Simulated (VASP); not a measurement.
# Si15SnC15 (a cell with a defect): single point with PBE

The system is Si15SnC15 (a cell with a defect).

```
Si Sn C
1.0
    -4.37971    4.37971   -4.37971
     4.37971    4.37971    4.37971
     4.37971   -4.37971   -4.37971
Si Sn C
15 1 15
Direct
  0.01780 0.01806 0.75347
  0.98548 0.23627 0.48080
  0.00498 0.49901 0.25703
  0.98929 0.74153 0.00818
  0.23543 0.98471 0.47971
  0.24911 0.51104 0.99540
  0.25197 0.75481 0.74965
  0.49929 0.00539 0.25705
  0.51083 0.24923 0.99510
  0.49496 0.49526 0.75223
  0.50755 0.76679 0.51415
  0.74187 0.98928 0.00848
  0.75420 0.25197 0.74961
  0.76643 0.50772 0.51400
  0.73962 0.73987 0.25347
  0.24212 0.24230 0.18450
  0.00153 0.25609 0.74354
  0.01492 0.50430 0.50883
  0.97765 0.72941 0.24542
  0.25569 0.00187 0.74301
  0.16881 0.16835 0.39942
  0.25749 0.54334 0.25551
  0.24118 0.76774 0.00118
  0.50385 0.01498 0.50852
  0.54312 0.25771 0.25520
  0.49393 0.49420 0.99999
  0.50232 0.74542 0.75611
  0.73029 0.97858 0.24619
  0.76763 0.24086 0.00119
  0.74494 0.50234 0.75588
  0.75903 0.75930 0.52003
```

```json
{
 "Program": "VASP 6.6.1",
 "Task": "single point",
 "Functional": "PBE",
 "Potentials or basis": "VASP PAW PBE potentials, release 64 (Si, Sn_d, C)",
 "Cutoff": "520 eV",
 "k mesh": "1 × 1 × 1",
 "Occupations": "fermi-dirac, width 0.01 eV",
 "Spin": "no spin polarisation",
 "Dipole correction": "no",
 "Further INCAR settings": "LREAL = Auto; ALGO = Normal; EDIFF = 1e-06; NBANDS = 88"
}
```

- Pressure: 5.1 GPa
- Largest force: 3.820 eV/Å

Forces on the atoms (eV/Å):
```
Si  -0.141  0.102  0.136
Si   0.152 -0.018  0.209
Si   0.038  0.106  0.144
Si  -0.523 -0.095  0.247
Si  -0.193 -0.030 -0.239
Si  -0.062 -0.114 -0.076
Si  -0.043 -0.070  0.091
Si  -0.145  0.096 -0.040
Si   0.078 -0.113  0.065
Si  -0.159 -0.116  0.145
Si  -0.123 -0.046  0.064
Si  -0.229 -0.091  0.540
Si  -0.094 -0.060  0.036
Si  -0.065 -0.047  0.111
Si  -0.133  0.112  0.137
Sn  -0.041 -0.581  0.031
C    0.075 -0.035  0.036
C    0.109  0.077  0.257
C   -0.061  0.294  0.269
C   -0.034 -0.048 -0.102
C    2.665  1.019 -2.540
C   -0.055 -0.204  0.009
C   -0.042  0.016 -0.057
C   -0.267  0.082 -0.130
C   -0.018 -0.203  0.045
C   -0.096 -0.008  0.095
C   -0.185 -0.184  0.131
C   -0.277  0.255  0.082
C    0.069  0.022  0.066
C   -0.128 -0.179  0.172
C   -0.071  0.057  0.067
```

Stress tensor (GPa, compression positive):
```
 4.01  0.60  2.32
 0.60  7.15 -0.55
 2.32 -0.55  4.07
```

Levels at points of the mesh, in eV from the Fermi level:
```
           k point  band 64  band 65  band 66  band 67  band 68  band 69  band 70  band 71
(0.00, 0.00, 0.00)    -1.84    -1.72    -1.34    -0.25     0.30     0.39     0.46     1.30
```

Run time: 2.5 min on 1 thread of Intel Xeon 8259CL, on a shared host, peak memory 0.4 GiB.

Caveat: the k points lie up to 1.01 Å⁻¹ apart; spin-orbit coupling is left out, which moves the levels of the heavy elements.
